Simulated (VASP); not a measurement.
# CdSi47 (a cell with a defect) in VASP: single point with PBE

Aim: the single point of CdSi47 (a cell with a defect) with PBE.

Program: VASP 6.6.1. These are calculated values, not measurements. Logs are shortened: lines on timing, memory, paths and dates and some standing lists are left out, and cuts for length are marked.

### Step 1. The cell of the first run

The cell holds a defect, 48 atoms: a = 11.384 Å, b = 7.590 Å, c = 12.710 Å, α = 90.00°, β = 90.00°, γ = 120.00°.

### Step 2. Single point, PBE

Input file INCAR:

```
SYSTEM = CdSi47
  PREC = Accurate
  ENCUT = 520
  EDIFF = 1E-6
  ISMEAR = -1
  SIGMA = 0.01
  LREAL = Auto
  LASPH = .True.
  NELM = 100
  ALGO = Normal
  ISIF = 2
  LWAVE = .False.
  LCHARG = .False.
  GGA = PE
  NBANDS = 130
  NELECT = 202.0
```

Input file KPOINTS:

```
Automatic mesh
0
Gamma
  2 3 2
  0 0 0
```

Input file POSCAR:

```
CdSi47
1.0
   11.3844000000      0.0000000000      0.0000000000
   -3.7948000000      6.5727864046      0.0000000000
    0.0000000000      0.0000000000     12.7099000000
Si Cd
47 1
Direct
    0.0000000000      0.0000000000      0.4062000000
    0.0000000000      0.5000000000      0.4062000000
    0.3333333333      0.0000000000      0.4062000000
    0.3333333333      0.5000000000      0.4062000000
    0.6666666667      0.0000000000      0.4062000000
    0.6666666667      0.5000000000      0.4062000000
    0.0000000000      0.0000000000      0.9062000000
    0.0000000000      0.5000000000      0.9062000000
    0.3333333333      0.0000000000      0.9062000000
    0.3333333333      0.5000000000      0.9062000000
    0.6666666667      0.0000000000      0.9062000000
    0.6666666667      0.5000000000      0.9062000000
    0.0000000000      0.0000000000      0.0938000000
    0.0000000000      0.5000000000      0.0938000000
    0.3333333333      0.0000000000      0.0938000000
    0.3333333333      0.5000000000      0.0938000000
    0.6666666667      0.0000000000      0.0938000000
    0.6666666667      0.5000000000      0.0938000000
    0.0000000000      0.0000000000      0.5938000000
    0.0000000000      0.5000000000      0.5938000000
    0.3333333333      0.0000000000      0.5938000000
    0.3333333333      0.5000000000      0.5938000000
    0.6666666667      0.0000000000      0.5938000000
    0.6666666667      0.5000000000      0.5938000000
    0.1111111111      0.8333333334      0.3437000000
    0.4444444444      0.3333333334      0.3437000000
    0.4444444444      0.8333333334      0.3437000000
    0.7777777778      0.3333333334      0.3437000000
    0.7777777778      0.8333333334      0.3437000000
    0.2222222222      0.1666666666      0.8437000000
    0.2222222222      0.6666666666      0.8437000000
    0.5555555556      0.1666666666      0.8437000000
    0.5555555556      0.6666666666      0.8437000000
    0.8888888889      0.1666666666      0.8437000000
    0.8888888889      0.6666666666      0.8437000000
    0.1111111111      0.3333333334      0.1563000000
    0.1111111111      0.8333333334      0.1563000000
    0.4444444444      0.3333333334      0.1563000000
    0.4444444444      0.8333333334      0.1563000000
    0.7777777778      0.3333333334      0.1563000000
    0.7777777778      0.8333333334      0.1563000000
    0.2222222222      0.1666666666      0.6563000000
    0.2222222222      0.6666666666      0.6563000000
    0.5555555556      0.1666666666      0.6563000000
    0.5555555556      0.6666666666      0.6563000000
    0.8888888889      0.1666666666      0.6563000000
    0.8888888889      0.6666666666      0.6563000000
    0.1111111111      0.3333333334      0.3437000000
```

Potentials or basis: VASP PAW PBE potentials, release 64 (Si, Cd).

Started as:

```bash
$ cat potpaw_PBE.64/Si/POTCAR potpaw_PBE.64/Cd/POTCAR > POTCAR
$ mpirun -np 1 vasp_std > vasp.out
```

OUTCAR:

```text
SYSTEM = CdSi47
   PREC = Accurate
   ENCUT = 520
   EDIFF = 1E-6
   ISMEAR = -1
   LREAL = Auto
   LASPH = .True.
   NELM = 100
   ISIF = 2
   GGA = PE
   NELECT = 202.0

 ion  position               nearest neighbor table
   1  0.000  0.000  0.406-  25 2.33  29 2.33  48 2.33  19 2.38
   2  0.000  0.500  0.406-  48 2.33  28 2.33  25 2.33  20 2.38
   3  0.333  0.000  0.406-  27 2.33  25 2.33  26 2.33  21 2.38
   4  0.333  0.500  0.406-  26 2.33  48 2.33  27 2.33  22 2.38
   5  0.667  0.000  0.406-  29 2.33  28 2.33  27 2.33  23 2.38
   6  0.667  0.500  0.406-  28 2.33  29 2.33  26 2.33  24 2.38
[... 40 lines left out ...]
  47  0.889  0.667  0.656-  20 2.33  24 2.33  19 2.33  35 2.38
  48  0.111  0.333  0.344-   2 2.33   4 2.33   1 2.33  36 2.38

  Warning from LATTYP: Monoclinic adjustment (A1->A3, A2->A1, A3->A2)!
  Warning from LATTYP: Got some problem with cell dimensions!
  Tried to take original basis but could not verify dimensions!
  LATTYP: Found a simple monoclinic cell.
 ALAT       =     7.5896000000
 B/A-ratio  =     1.6746468852
 C/A-ratio  =     1.3228756555
 COS(beta)  =    -0.1889822365

  Lattice vectors:

 A1 = (  -3.7948000000,   6.5727864046,   0.0000000000)
 A2 = (   0.0000000000,   0.0000000000, -12.7099000000)
 A3 = (  -7.5896000000,  -6.5727864046,   0.0000000000)

Analysis of symmetry for initial positions (statically):
=====================================================================
 Subroutine PRICEL returns:
 Original cell was already a primitive cell.

 Routine SETGRP: Setting up the symmetry group for a
 simple monoclinic supercell.

 Subroutine GETGRP returns: Found  1 space group operations
 (whereof  1 operations were pure point group operations)
 out of a pool of  4 trial point group operations.

The static configuration has the point symmetry C_1 .

Analysis of symmetry for dynamics (positions and initial velocities):
=====================================================================
 Subroutine PRICEL returns:
 Original cell was already a primitive cell.

 Routine SETGRP: Setting up the symmetry group for a
 simple monoclinic supercell.

 Subroutine GETGRP returns: Found  1 space group operations
 (whereof  1 operations were pure point group operations)
 out of a pool of  4 trial point group operations.

The dynamic configuration has the point symmetry C_1 .

 Subroutine INISYM returns: Found  1 space group operations
 (whereof  1 operations are pure point group operations),
 and found     1 'primitive' translations

----------------------------------------------------------------------------------------

                                     Primitive cell

  volume of cell :     951.0466

  direct lattice vectors                    reciprocal lattice vectors
    11.384400000  0.000000000  0.000000000     0.087839500  0.050714159  0.000000000
    -3.794800000  6.572786405  0.000000000     0.000000000  0.152142476  0.000000000
     0.000000000  0.000000000 12.709900000     0.000000000  0.000000000  0.078678825

  length of vectors
    11.384400000  7.589600000 12.709900000     0.101428318  0.152142476  0.078678825

  position of ions in fractional coordinates (direct lattice)
     0.000000000  0.000000000  0.406200000
     0.000000000  0.500000000  0.406200000
     0.333333333  0.000000000  0.406200000
     0.333333333  0.500000000  0.406200000
     0.666666667  0.000000000  0.406200000
     0.666666667  0.500000000  0.406200000
[... 40 lines left out ...]
     0.888888889  0.666666667  0.656300000
     0.111111111  0.333333333  0.343700000

  ion indices of the primitive-cell ions
   primitive index   ion index
                 1           1
                 2           2
                 3           3
                 4           4
                 5           5
[... 66 lines left out ...]
|                                                                             |
|           W    W    AA    RRRRR   N    N  II  N    N   GGGG   !!!           |
|           W    W   A  A   R    R  NN   N  II  NN   N  G    G  !!!           |
|           W    W  A    A  R    R  N N  N  II  N N  N  G       !!!           |
|           W WW W  AAAAAA  RRRRR   N  N N  II  N  N N  G  GGG   !            |
|           WW  WW  A    A  R   R   N   NN  II  N   NN  G    G                |
|           W    W  A    A  R    R  N    N  II  N    N   GGGG   !!!           |
|                                                                             |
|     Your reciprocal lattice and k-lattice belong to different lattice       |
|     classes:                                                                |
|                                                                             |
|        The reciprocal lattice is simple monoclinic,                         |
|        whereas your k-lattice is hexagonal.                                 |
|                                                                             |
|     Results are often still useful ...                                      |
|                                                                             |
 -----------------------------------------------------------------------------

 Subroutine IBZKPT returns following result:
 ===========================================

 Found      8 irreducible k-points:

 Following reciprocal coordinates:
            Coordinates               Weight
  0.000000  0.000000  0.000000      1.000000
  0.500000  0.000000  0.000000      1.000000
  0.000000  0.333333  0.000000      2.000000
  0.500000  0.333333  0.000000      2.000000
  0.000000  0.000000  0.500000      1.000000
  0.500000  0.000000  0.500000      1.000000
  0.000000  0.333333  0.500000      2.000000
  0.500000  0.333333  0.500000      2.000000
   k-points           NKPTS =      8   k-points in BZ     NKDIM =      8   number of bands    NBANDS=    130
   number of dos      NEDOS =    301   number of ions     NIONS =     48
   total plane-waves  NPLWV = 483840
   dimension x,y,z NGX =    90 NGY =   56 NGZ =   96
   dimension x,y,z NGXF=   180 NGYF=  112 NGZF=  192
   ions per type =              47   1
   NGX,Y,Z   is equivalent  to a cutoff of  13.14, 12.27, 12.56 a.u.
   NGXF,Y,Z  is equivalent  to a cutoff of  26.29, 24.53, 25.11 a.u.
 SYSTEM =  CdSi47
   PREC   = accura    normal or accurate (medium, high low for compatibility)
   ISTART =      0    job   : 0-new  1-cont  2-samecut
   ICHARG =      2    charge: 1-file 2-atom 10-const
   ISPIN  =      1    spin polarized calculation?
   LNONCOLLINEAR =      F non collinear calculations
   LSORBIT =      F    spin-orbit coupling
   LASPH  =      T    aspherical Exc in radial PAW
   ENCUT  =  520.0 eV  38.22 Ry    6.18 a.u.  21.17 14.11 23.63*2*pi/ulx,y,z
   NELM   =    100;   NELMIN=  2; NELMDL= -5     # of ELM steps
   EDIFF  = 0.1E-05   stopping-criterion for ELM
   LREAL  =      T    real-space projection
   EDIFFG = 0.1E-04   stopping-criterion for IOM
   NSW    =      0    number of steps for IOM
   IBRION =     -1    ionic relax: 0-MD 1-quasi-New 2-CG
   NFREE  =      0    steps in history (QN), initial steepest desc. (CG)
   ISIF   =      2    stress and relaxation
   ISYM   =      2    0-nonsym 1-usesym 2-fastsym
   POTIM  = 0.5000    time-step for ionic-motion
   TEBEG  =    0.0;   TEEND  =   0.0 temperature during run
   PSTRESS=    0.0 pullay stress
   NELECT =     202.0000    total number of electrons
   NUPDOWN=      -1.0000    fix difference up-down
   EMIN   =  10.00;   EMAX   =-10.00  energy-range for DOS
   EFERMI =   0.00;   METHOD = LEGACY
   ISMEAR =    -1;   SIGMA  =   0.01  broadening in eV -4-tet -1-fermi 0-gaus
   EFERMI_NEDOS =   21; number of points for ismear=-14 and -15
   IALGO  =     38    algorithm
   IMIX   =      4    mixing-type and parameters
     AMIX     =   0.40;   BMIX     =  1.00
     AMIX_MAG =   1.60;   BMIX_MAG =  1.00
  volume/ion in A,a.u.               =      19.81       133.71
  Fermi-wavevector in a.u.,A,eV,Ry     =   0.976768  1.845824 12.980984  0.954075
  Thomas-Fermi vector in A             =   2.107413
   LORBIT       =      0    0 simple, 1 ext, 2 COOP (PROOUT), +10 PAW based schemes
   GGA     = PE    functional components
   LHFCALC =     F    Hartree Fock is set to
   AEXX    =    0.0000 exact exchange contribution
   IVDW    =     0    specifies the selected vdW correction
   LEPSILON=     F    determine dielectric tensor
   LRPA    =     F    only Hartree local field effects (RPA)
 non-spin polarized calculation
  energy-cutoff  :      520.00
  volume of cell :      951.05
 maximum number of plane-waves:     25672
 NGX is ok and might be reduce to    90

 number of electron     202.0000006 magnetization

 Free energy of the ion-electron system (eV)
  ---------------------------------------------------
  ext. energy  EPLUGINS =         0.00000000
  ---------------------------------------------------
  free energy    TOTEN  =      -239.61758362 eV

  energy without entropy =     -239.61415356  energy(sigma->0) =     -239.61586859

 E-fermi :   6.5568     XC(G=0):  -9.5328

 val. band max:        6.5546073477   @ k =   0.5000   0.0000   0.0000
 cond. band min:       6.6345529239   @ k =   0.0000   0.0000   0.5000
 fundamental gap:      0.0799455761
 Fermi energy:         6.5567704808

 k-point     1 :       0.0000    0.0000    0.0000
  band No.  band energies     occupation
      1      -6.2126      2.00000
      2      -5.4815      2.00000
      3      -5.3630      2.00000
      4      -4.9620      2.00000
      5      -4.8918      2.00000
      6      -4.2593      2.00000
[... 917 lines left out ...]
    112       8.1275      0.00000
    113       8.1657      0.00000
 [bands above 113 left out]

------------------------ aborting loop because EDIFF is reached ----------------------------------------

  FORCE on cell =-STRESS in cart. coord.  units (eV):
  Direction    XX          YY          ZZ          XY          YZ          ZX
  --------------------------------------------------------------------------------------
  -------------------------------------------------------------------------------------
  Total       53.0882719     52.1205862     24.0538081      1.1712629     -0.0772076     -0.4740857
  in kB       89.4349713     87.8047628     40.5221635      1.9731640     -0.1300675     -0.7986668
  external PRESSURE =      72.5872992 kB  Pullay stress =       0.0000000 kB

 VOLUME and BASIS-vectors are now :
 -----------------------------------------------------------------------------
  energy-cutoff  :      520.00
  volume of cell :      951.05
      direct lattice vectors                 reciprocal lattice vectors
    11.384400000  0.000000000  0.000000000     0.087839500  0.050714159  0.000000000
    -3.794800000  6.572786405  0.000000000     0.000000000  0.152142476  0.000000000
     0.000000000  0.000000000 12.709900000     0.000000000  0.000000000  0.078678825

 POSITION                                       TOTAL-FORCE (eV/Angst)
 -----------------------------------------------------------------------------------
      0.00000      0.00000      5.16276        -0.175522     -1.442432      0.879419
     -1.89740      3.28639      5.16276        -1.396791      0.656982      0.856065
      3.79480      0.00000      5.16276        -0.080349      0.006148      0.177561
      1.89740      3.28639      5.16276         1.234377      0.777188      0.841195
      7.58960      0.00000      5.16276        -0.107933      0.146523      0.124927
      5.69220      3.28639      5.16276        -0.192777     -0.274251      0.014504
[... 40 lines left out ...]
      7.58960      4.38186      8.34151         0.013815     -0.007273      0.431622
     -0.00000      2.19093      4.36839         0.104639      0.020742     -0.533088
 -----------------------------------------------------------------------------------
    total drift:                               -0.000007     -0.000323     -0.000579

  FREE ENERGIE OF THE ION-ELECTRON SYSTEM (eV)
  ---------------------------------------------------
  free  energy   TOTEN  =      -239.6175836205 eV

  energy  without entropy=     -239.6141535589  energy(sigma->0) =     -239.61586859
```

Run time: 20 min. Hardware: 1 thread of AMD EPYC 9R45 (Zen 5), shared host; peak memory 1.2 GiB.

What came out:

```yaml
Free_energy: -239.6176 eV
Largest_force: 1.765 eV/Å
```

Forces on the atoms (eV/Å):
```
Si  -0.176 -1.442  0.879
Si  -1.397  0.657  0.856
Si  -0.080  0.006  0.178
Si   1.234  0.777  0.841
Si  -0.108  0.147  0.125
Si  -0.193 -0.274  0.015
Si  -0.015 -0.206  0.406
Si  -0.180  0.093  0.395
Si   0.001 -0.010  0.332
Si   0.154  0.101  0.375
Si   0.014 -0.035  0.348
Si   0.034  0.066  0.364
Si   0.017  0.315 -0.515
Si   0.273 -0.142 -0.512
Si  -0.018  0.003 -0.346
Si  -0.272 -0.167 -0.522
Si  -0.020  0.030 -0.335
Si  -0.031 -0.056 -0.327
Si  -0.008 -0.284 -0.525
Si  -0.228  0.138 -0.513
Si  -0.004 -0.014 -0.320
Si   0.244  0.152 -0.507
Si   0.026 -0.027 -0.339
Si   0.037  0.058 -0.365
Si  -0.203 -0.188  0.115
Si   0.076  0.241  0.161
Si   0.285 -0.116  0.133
Si   0.147  0.333  0.146
Si   0.256 -0.162  0.110
Si  -0.019  0.019 -0.172
Si  -0.001 -0.034 -0.167
Si   0.001  0.019 -0.174
Si   0.034 -0.002 -0.259
Si   0.019  0.025 -0.171
Si  -0.031 -0.037 -0.349
Si   0.016  0.001 -1.224
Si  -0.030 -0.019  0.203
Si  -0.012  0.019  0.204
Si   0.013 -0.021  0.178
Si   0.039  0.030  0.215
Si   0.035  0.012  0.181
Si  -0.039  0.045  0.165
Si   0.004 -0.067  0.162
Si  -0.005  0.022  0.171
Si  -0.046 -0.056  0.311
Si   0.038  0.040  0.174
Si   0.014 -0.007  0.432
Cd   0.105  0.021 -0.533
```

Caveat: the cell carries a net charge on a neutralising background, which shifts energy and pressure; the cell is charged against a uniform background, so pressure and absolute levels hang on convention.
